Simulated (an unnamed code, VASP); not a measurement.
Two plane-wave programs on Yb

```
CELL_PARAMETERS angstrom
3.45983 0.00000 0.00000
-1.72991 2.99630 0.00000
0.00000 0.00000 5.67902
ATOMIC_POSITIONS crystal
Yb 0.33333 0.66667 0.25000
Yb 0.66667 0.33333 0.75000
```

Alike in both runs: task single point; functional LDA; k mesh 17 × 17 × 9; occupations fermi-dirac, width 0.1 eV; no spin polarisation.

|  | VASP | unnamed code |
| --- | --- | --- |
| version | VASP 6.6.1 | unnamed code |
| potentials or method | VASP PAW PBE potentials, release 64 (Yb) | plane waves (420 eV) with PAW, scalar-relativistic |
| plane-wave cutoff (eV) | 520 | 420 |
| valence electrons in the cell | 48 | 48 |

|  | VASP | unnamed code | unnamed code less VASP |
| --- | --- | --- | --- |
| pressure (GPa) | 0.9 | 0.0 | -0.89 |
| traceless stress, the component that is largest in VASP (GPa) | 0.05 | 0.05 | +0.006 |

VASP's potentials were made for PBE, not for LDA, and the unnamed code warns of the same on its side. LDA's correlation is that of Perdew and Zunger in VASP and of Perdew and Wang (1992) in the unnamed code.

Neither program's run includes spin-orbit coupling.
